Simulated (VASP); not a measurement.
Here is a VASP 6.6.1 calculation.

File INCAR:

```
ALGO     = Normal         # electronic algorithm
EDIFF    = 1E-6           # SCF threshold, eV
ENCUT    = 520            # plane-wave cutoff, eV
GGA      = PE             # functional
ISIF     = 2              # what is computed and relaxed
ISMEAR   = -1             # smearing method
IVDW     = 12             # dispersion correction
LASPH    = True           # aspherical terms in the spheres
LCHARG   = False          # write CHGCAR
LREAL    = Auto         
LWAVE    = False          # write WAVECAR
NBANDS   = 82             # bands
NELM     = 60             # most SCF steps
PREC     = Accurate       # precision mode
SIGMA    = 0.05           # smearing width, eV
```

Contents of KPOINTS:

```
k-points
0
Gamma
  1 1 1
```

The input POSCAR:

```
CO2
1.0
    8.0824800000      0.0000000000      0.0000000000
    0.0000000000      8.0824800000      0.0000000000
    0.0000000000      0.0000000000      8.0824800000
C O
8 16
Direct
    0.5844616999      0.8148241629      0.8798660807
    0.9984188021      0.4615043897      0.6102334927
    0.0521498352      0.2295211371      0.1726450297
    0.6188447110      0.1058585979      0.6085137235
    0.5778548168      0.5831502212      0.4211702349
    0.1159916263      0.8362779741      0.3960789263
    0.4545510784      0.3838673278      0.0101577734
    0.0527313399      0.7907845117      0.9319045639
    0.6157763459      0.9356162960      0.9371999683
    0.5502147856      0.6926710614      0.8159253101
    0.8982638992      0.5245172274      0.5249378904
    1.0993779137      0.3906721699      0.6888232325
    0.1380888044      0.1681167167      0.2739753145
   -0.0635077352      0.2594129525      0.0927561837
    0.4854821787      0.0727004583      0.5750462729
    0.7562159139      0.1523047381      0.6303634528
    0.5966856707      0.7163519118      0.3519340598
    0.5199517970      0.4574214845      0.4717858875
    0.1978229454      0.8229899734      0.5131593273
    0.0210950104      0.8343973632      0.2884634419
    0.4052592769      0.5149162138      0.0669967634
    0.5371742337      0.2770931694     -0.0588804426
   -0.0426601736      0.8184616603      0.8205897200
    0.1535172373      0.7779542913      1.0283477349
```

Potentials or basis: VASP PAW PBE potentials, release 64 (C, O).

The run is started by

```bash
$ cat potpaw_PBE.64/C/POTCAR potpaw_PBE.64/O/POTCAR > POTCAR
$ mpirun -np 1 vasp_gam > vasp.out
```

**Question.** Estimate the largest force.

**Answer.** 8.045 eV/Å.

**Question.** Predict the dispersion energy per atom.

**Answer.** -0.043 eV.

Forces on the atoms (eV/Å):
```
C   -1.107 -4.006 -2.043
C    0.338 -0.747  0.014
C   -0.313 -2.031  2.092
C    3.699  1.786  0.175
C   -1.889  2.247 -1.874
C   -0.719 -0.557  0.402
C    2.459  1.303 -1.048
C   -3.849  1.503 -5.178
O    1.858  6.955  3.592
O   -0.699 -3.021 -1.623
O    0.223  0.108  0.211
O   -0.474  0.592 -0.170
O    1.048  0.942 -0.438
O   -0.701  1.288 -1.653
O   -3.225 -1.192 -0.443
O   -0.383 -0.486  0.172
O    0.458 -3.149  1.968
O    1.345  0.951 -0.084
O    1.506  0.120  1.260
O   -1.203  0.435 -0.926
O    0.329 -3.743 -0.865
O   -2.897  2.365  2.052
O    0.902 -0.796  1.750
O    3.292 -0.868  2.659
```

Caveat: the k points lie up to 0.78 Å⁻¹ apart.

Cost: the PBE+D3(BJ) single point behind this (24 atoms in its input) took 51 s on one MPI rank of Intel Xeon Platinum 8488C (Sapphire Rapids). The host was shared with other jobs, which can slow a run.
